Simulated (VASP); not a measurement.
**Nb2SiO: single point with PBE**

Crystal: Nb2SiO.

```
Nb Si O
1.0
     3.40384    0.00000    0.00000
    -1.70192    2.94781    0.00000
     0.00000    0.00000    6.75663
Nb Si O
2 1 1
Direct
  0.33333 0.66667 0.22114
  0.66667 0.33333 0.53919
  0.66667 0.33333 0.93846
  0.33333 0.66667 0.54921
```

The cell was generated, and may not be a known phase.

```json
{
 "Program": "VASP 6.6.1",
 "Task": "single point",
 "Functional": "PBE",
 "Potentials or basis": "VASP PAW PBE potentials, release 64 (Nb_sv, Si, O)",
 "Cutoff": "600 eV",
 "k mesh": "5 × 5 × 3",
 "Occupations": "gaussian, width 0.15 eV",
 "Spin": "no spin polarisation"
}
```

| Quantity | Value |
| --- | --- |
| Pressure | -0.5 GPa |
| Largest force | 0.055 eV/Å |
| Band gap on the k mesh | zero (bands 18 and 19 overlap by 0.87 eV) |

Forces on the atoms (eV/Å):
```
Nb   0.000  0.000  0.005
Nb   0.000  0.000 -0.055
Si   0.000  0.000  0.029
O    0.000  0.000  0.021
```

Stress tensor (GPa, compression positive):
```
-0.42  0.00  0.00
 0.00 -0.42  0.00
 0.00  0.00 -0.68
```

Levels at points of the mesh, in eV from the Fermi level:
```tsv
k point	band 16	band 17	band 18	band 19	band 20	band 21
(0.00, 0.00, 0.00)	-0.44	-0.44	0.51	0.51	1.26	2.53
```

Run time: 37 s on 1 thread of Intel Xeon 8481C (shared host), peak memory 0.2 GiB.

Caveat: the k points lie up to 0.43 Å⁻¹ apart, too coarse for converged energies and pressures of a metal.
